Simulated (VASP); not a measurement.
# AlAs (Imm2) in VASP: notebook

AlAs is run at these levels: PBEsol; tasks: relaxation of the atoms.

All numbers are computed with VASP 6.6.1; they aren't measurements. Logs are shortened: lines on timing, memory, paths and dates and some standing lists are left out, and cuts for length are marked.

## (1) The cell of the first run

Symmetry: Imm2, No. 44, orthorhombic system. Conventional cell: a = 4.011 Å, b = 4.053 Å, c = 5.647 Å, α = 90.00°, β = 90.00°, γ = 90.00°. Al (site symmetry mm2) has 4 As at 2.46 Å within 3.2 Å. Within 3.2 Å of As (site symmetry mm2) lie 4 Al at 2.46 Å.

## (2) Relaxation of the atoms, PBEsol (strained cell)

Contents of INCAR:

```
PREC = Accurate ; ENCUT = 450
EDIFF = 1E-7 ; ISMEAR = 0
SIGMA = 0.02 ; LREAL = False
LASPH = True ; NELM = 120
ALGO = Normal ; ISIF = 2
LWAVE = False ; LCHARG = False
GGA = PS ; IBRION = 2
NSW = 60 ; EDIFFG = -0.002
GGA_COMPAT = False ; NELMIN = 4
```

Contents of KPOINTS:

```
regular mesh
0
Gamma
  8 8 8
```

Contents of POSCAR:

```
AlAs
1.0
    0.0148392097      2.8507314632      2.8235180847
    2.8507314632      0.0148392097      2.8235180847
    2.8655706729      2.8655706729      0.0000000000
Al As
1 1
Direct
    0.0008687836      0.0008687836     -0.0008687836
    0.2491312164      0.2491312164      0.2508687836
```

Potentials or basis: VASP PAW PBE potentials, release 64 (Al, As).

Run with:

```console
> cat potpaw_PBE.64/Al/POTCAR potpaw_PBE.64/As/POTCAR > POTCAR
> mpirun -np 1 vasp_std > vasp.out
```

OUTCAR:

```text
PREC = Accurate
   ENCUT = 450
   EDIFF = 1E-7
   ISMEAR = 0
   LREAL = False
   LASPH = True
   NELM = 120
   ISIF = 2
   GGA = PS
   IBRION = 2
   NSW = 60
   EDIFFG = -0.002
   NELMIN = 4

 ion  position               nearest neighbor table
   1  0.001  0.001  0.999-   2 2.46   2 2.46   2 2.46   2 2.46
   2  0.249  0.249  0.251-   1 2.46   1 2.46   1 2.46   1 2.46

  LATTYP: Found a body centered orthorhombic cell.
 ALAT       =     4.0105572863
 B/A-ratio  =     1.0104652846
 C/A-ratio  =     1.4080427647

  Lattice vectors:

 A1 = (   2.8507314632,   0.0148392097,  -2.8235180847)
 A2 = (  -2.8507314632,  -0.0148392097,  -2.8235180847)
 A3 = (   0.0148392097,   2.8507314632,   2.8235180847)

Analysis of symmetry for initial positions (statically):
=====================================================================
 Subroutine PRICEL returns:
 Original cell was already a primitive cell.

 Routine SETGRP: Setting up the symmetry group for a
 body centered orthorhombic supercell.

 Subroutine GETGRP returns: Found  4 space group operations
 (whereof  4 operations were pure point group operations)
 out of a pool of  8 trial point group operations.

The static configuration has the point symmetry C_2v.

Analysis of symmetry for dynamics (positions and initial velocities):
=====================================================================
 Subroutine PRICEL returns:
 Original cell was already a primitive cell.

 Routine SETGRP: Setting up the symmetry group for a
 body centered orthorhombic supercell.

 Subroutine GETGRP returns: Found  4 space group operations
 (whereof  4 operations were pure point group operations)
 out of a pool of  8 trial point group operations.

The dynamic configuration has the point symmetry C_2v.

 Subroutine INISYM returns: Found  4 space group operations
 (whereof  4 operations are pure point group operations),
 and found     1 'primitive' translations

----------------------------------------------------------------------------------------

                                     Primitive cell

  volume of cell :      45.8904

  direct lattice vectors                    reciprocal lattice vectors
     0.014839210  2.850731463  2.823518085    -0.176311353  0.176311353  0.177084044
     2.850731463  0.014839210  2.823518085     0.176311353 -0.176311353  0.177084044
     2.865570673  2.865570673  0.000000000     0.174485314  0.174485314 -0.177084044

  length of vectors
     4.012373917  4.012373917  4.052528910     0.305826985  0.305826985  0.303725219

  position of ions in fractional coordinates (direct lattice)
     0.000868784  0.000868784  0.999131216
     0.249131216  0.249131216  0.250868784

  ion indices of the primitive-cell ions
   primitive index   ion index
                 1           1
                 2           2

----------------------------------------------------------------------------------------

 KPOINTS: regular mesh

Automatic generation of k-mesh.
 Grid dimensions read from file:
 generate k-points for:    8    8    8

 Generating k-lattice:

  Cartesian coordinates                     Fractional coordinates (reciprocal lattice)
    -0.022038919  0.022038919  0.022135505     0.125000000 -0.000000000  0.000000000
     0.022038919 -0.022038919  0.022135505    -0.000000000  0.125000000  0.000000000
     0.021810664  0.021810664 -0.022135505     0.000000000  0.000000000  0.125000000

  Length of vectors
     0.038228373  0.038228373  0.037965652

  Shift w.r.t. Gamma in fractional coordinates (k-lattice)
     0.000000000  0.000000000  0.000000000

 Subroutine IBZKPT returns following result:
 ===========================================

 Found     95 irreducible k-points:

 Following reciprocal coordinates:
            Coordinates               Weight
  0.000000  0.000000  0.000000      1.000000
  0.125000  0.000000  0.000000      4.000000
  0.250000  0.000000  0.000000      4.000000
  0.375000 -0.000000  0.000000      4.000000
  0.500000  0.000000  0.000000      2.000000
  0.125000  0.125000  0.000000      2.000000
[... 16 lines left out ...]
  0.125000 -0.000000  0.125000      4.000000
  0.250000  0.000000  0.125000      8.000000
 [... further k-points ...]
   k-points           NKPTS =     95   k-points in BZ     NKDIM =     95   number of bands    NBANDS=      8
   number of dos      NEDOS =    301   number of ions     NIONS =      2
   total plane-waves  NPLWV =  21952
   dimension x,y,z NGX =    28 NGY =   28 NGZ =   28
   dimension x,y,z NGXF=    56 NGYF=   56 NGZF=   56
   ions per type =               1   1
   NGX,Y,Z   is equivalent  to a cutoff of  11.60, 11.60, 11.49 a.u.
   NGXF,Y,Z  is equivalent  to a cutoff of  23.20, 23.20, 22.97 a.u.
 SYSTEM =  unknown system
   PREC   = accura    normal or accurate (medium, high low for compatibility)
   ISTART =      0    job   : 0-new  1-cont  2-samecut
   ICHARG =      2    charge: 1-file 2-atom 10-const
   ISPIN  =      1    spin polarized calculation?
   LNONCOLLINEAR =      F non collinear calculations
   LSORBIT =      F    spin-orbit coupling
   LASPH  =      T    aspherical Exc in radial PAW
   ENCUT  =  450.0 eV  33.07 Ry    5.75 a.u.   6.94  6.94  7.01*2*pi/ulx,y,z
   NELM   =    120;   NELMIN=  4; NELMDL= -5     # of ELM steps
   EDIFF  = 0.1E-06   stopping-criterion for ELM
   LREAL  =      F    real-space projection
   EDIFFG = -.2E-02   stopping-criterion for IOM
   NSW    =     60    number of steps for IOM
   IBRION =      2    ionic relax: 0-MD 1-quasi-New 2-CG
   NFREE  =      1    steps in history (QN), initial steepest desc. (CG)
   ISIF   =      2    stress and relaxation
   ISYM   =      2    0-nonsym 1-usesym 2-fastsym
   POTIM  = 0.5000    time-step for ionic-motion
   TEBEG  =    0.0;   TEEND  =   0.0 temperature during run
   PSTRESS=    0.0 pullay stress
   NELECT =       8.0000    total number of electrons
   NUPDOWN=      -1.0000    fix difference up-down
   EMIN   =  10.00;   EMAX   =-10.00  energy-range for DOS
   EFERMI =   0.00;   METHOD = LEGACY
   ISMEAR =     0;   SIGMA  =   0.02  broadening in eV -4-tet -1-fermi 0-gaus
   EFERMI_NEDOS =   21; number of points for ismear=-14 and -15
   IALGO  =     38    algorithm
   IMIX   =      4    mixing-type and parameters
     AMIX     =   0.40;   BMIX     =  1.00
     AMIX_MAG =   1.60;   BMIX_MAG =  1.00
  volume/ion in A,a.u.               =      22.95       154.84
  Fermi-wavevector in a.u.,A,eV,Ry     =   0.914529  1.728210 11.379424  0.836364
  Thomas-Fermi vector in A             =   2.039167
   LORBIT       =      0    0 simple, 1 ext, 2 COOP (PROOUT), +10 PAW based schemes
   GGA     = PS    functional components
   LHFCALC =     F    Hartree Fock is set to
   AEXX    =    0.0000 exact exchange contribution
   IVDW    =     0    specifies the selected vdW correction
   LEPSILON=     F    determine dielectric tensor
   LRPA    =     F    only Hartree local field effects (RPA)
 conjugate gradient relaxation of ions
 non-spin polarized calculation
 Gauss-broadening in eV      SIGMA  =   0.02
  energy-cutoff  :      450.00
  volume of cell :       45.89
 maximum number of plane-waves:      1006
   NGX = 13   NGY = 13   NGZ = 13

--------------------------------------- Ionic step        1  -------------------------------------------

 number of electron       8.0000000 magnetization

 Free energy of the ion-electron system (eV)
  ---------------------------------------------------
  ext. energy  EPLUGINS =         0.00000000
  ---------------------------------------------------
  free energy    TOTEN  =       -10.06340269 eV

  energy without entropy =      -10.06340269  energy(sigma->0) =      -10.06340269

------------------------ aborting loop because EDIFF is reached ----------------------------------------

  FORCE on cell =-STRESS in cart. coord.  units (eV):
  Direction    XX          YY          ZZ          XY          YZ          ZX
  --------------------------------------------------------------------------------------
  -------------------------------------------------------------------------------------
  Total       -0.0671979     -0.0671979      0.0746710     -0.1452587      0.0000000      0.0000000
  in kB       -2.3460917     -2.3460917      2.6070010     -5.0714404      0.0000000      0.0000000
  external PRESSURE =      -0.6950608 kB  Pullay stress =       0.0000000 kB

 VOLUME and BASIS-vectors are now :
 -----------------------------------------------------------------------------
  energy-cutoff  :      450.00
  volume of cell :       45.89
      direct lattice vectors                 reciprocal lattice vectors
     0.014839210  2.850731463  2.823518085    -0.176311353  0.176311353  0.177084044
     2.850731463  0.014839210  2.823518085     0.176311353 -0.176311353  0.177084044
     2.865570673  2.865570673  0.000000000     0.174485314  0.174485314 -0.177084044

 POSITION                                       TOTAL-FORCE (eV/Angst)
 -----------------------------------------------------------------------------------
      2.86557      2.86557      0.00491         0.000000      0.000000     -0.007072
      1.43279      1.43279      1.40685        -0.000000     -0.000000      0.007072
 -----------------------------------------------------------------------------------
    total drift:                                0.000000      0.000000     -0.000007

  FREE ENERGIE OF THE ION-ELECTRON SYSTEM (eV)
  ---------------------------------------------------
  free  energy   TOTEN  =       -10.0634026911 eV

  energy  without entropy=      -10.0634026911  energy(sigma->0) =      -10.06340269

--------------------------------------- Ionic step        2  -------------------------------------------

 number of electron       8.0000000 magnetization

 Free energy of the ion-electron system (eV)
  ---------------------------------------------------
  ext. energy  EPLUGINS =         0.00000000
  ---------------------------------------------------
  free energy    TOTEN  =       -10.06340545 eV

  energy without entropy =      -10.06340545  energy(sigma->0) =      -10.06340545

 E-fermi :   3.8273     XC(G=0):  -9.1502

 val. band max:        3.7321465961   @ k =   0.0000   0.0000   0.0000
 cond. band min:       5.0050323701   @ k =   0.5000   0.5000   0.0000
 fundamental gap:      1.2728857741
 Fermi energy:         3.8273001100

 k-point     1 :       0.0000    0.0000    0.0000
  band No.  band energies     occupation
      1      -8.1186      2.00000
      2       3.6447      2.00000
      3       3.7306      2.00000
      4       3.7321      2.00000
      5       5.5856      0.00000
      6       7.8933      0.00000
      7       7.9395      0.00000
      8       8.0086      0.00000

 k-point     2 :       0.1250    0.0000    0.0000
  band No.  band energies     occupation
      1      -7.9661      2.00000
      2       2.2886      2.00000
      3       3.4802      2.00000
      4       3.5712      2.00000
      5       6.3403      0.00000
      6       8.1759      0.00000
      7       8.2460      0.00000
      8       8.3607      0.00000

 k-point     3 :       0.2500    0.0000    0.0000
  band No.  band energies     occupation
      1      -7.5429      2.00000
      2       0.3389      2.00000
      3       3.1569      2.00000
      4       3.2558      2.00000
      5       6.1712      0.00000
      6       8.5018      0.00000
      7       8.5916      0.00000
      8      10.0378      0.00000
[... 210 lines left out ...]
 k-point    23 :       0.1250   -0.0000    0.1250
  band No.  band energies     occupation
      1      -7.9178      2.00000
      2       2.2869      2.00000
      3       3.2019      2.00000
      4       3.2334      2.00000
      5       7.0248      0.00000
      6       7.2956      0.00000
      7       8.7153      0.00000
      8       8.7770      0.00000

 k-point    24 :       0.2500    0.0000    0.1250
  band No.  band energies     occupation
      1      -7.5828      2.00000
      2       0.8277      2.00000
      3       2.8050      2.00000
      4       2.8708      2.00000
      5       6.9546      0.00000
      6       7.6996      0.00000
      7       9.2308      0.00000
      8       9.3589      0.00000

 [... further k-points ...]

------------------------ aborting loop because EDIFF is reached ----------------------------------------

  FORCE on cell =-STRESS in cart. coord.  units (eV):
  Direction    XX          YY          ZZ          XY          YZ          ZX
  --------------------------------------------------------------------------------------
  -------------------------------------------------------------------------------------
  Total       -0.0666902     -0.0666902      0.0753143     -0.1506493      0.0000000      0.0000000
  in kB       -2.3283669     -2.3283669      2.6294597     -5.2596432      0.0000000      0.0000000
  external PRESSURE =      -0.6757580 kB  Pullay stress =       0.0000000 kB

 VOLUME and BASIS-vectors are now :
 -----------------------------------------------------------------------------
  energy-cutoff  :      450.00
  volume of cell :       45.89
      direct lattice vectors                 reciprocal lattice vectors
     0.014839210  2.850731463  2.823518085    -0.176311353  0.176311353  0.177084044
     2.850731463  0.014839210  2.823518085     0.176311353 -0.176311353  0.177084044
     2.865570673  2.865570673  0.000000000     0.174485314  0.174485314 -0.177084044

 POSITION                                       TOTAL-FORCE (eV/Angst)
 -----------------------------------------------------------------------------------
      2.86557      2.86557      0.00456         0.000000      0.000000     -0.000896
      1.43279      1.43279      1.40719        -0.000000     -0.000000      0.000896
 -----------------------------------------------------------------------------------
    total drift:                                0.000000      0.000000     -0.000000

  FREE ENERGIE OF THE ION-ELECTRON SYSTEM (eV)
  ---------------------------------------------------
  free  energy   TOTEN  =       -10.0634054467 eV

  energy  without entropy=      -10.0634054467  energy(sigma->0) =      -10.06340545

 reached required accuracy - stopping structural energy minimisation
```

It took 43 s on 1 thread of Intel Xeon 8259CL, shared host; peak memory 0.18 GiB.

Results:

```yaml
Free_energy: -10.0634 eV
Energy_gained_by_relaxing: 0.0 meV/atom
Ionic_steps: 2
Pressure_after_relaxing: -0.1 GPa
Band_gap_on_the_k_mesh: 1.27 eV (least direct gap 1.85 eV)
```

Final structure:
```
CELL_PARAMETERS angstrom
0.01484 2.85073 2.82352
2.85073 0.01484 2.82352
2.86557 2.86557 0.00000
ATOMIC_POSITIONS crystal
Al 0.00081 0.00081 0.99919
As 0.24919 0.24919 0.25081
```

Caveat: the cell differs from its parent crystal (strained cell); the PAW data sets were made with another functional, which shifts forces and pressure a little. A k mesh can miss the band edges.

(Part 1 of 2 ends here.)
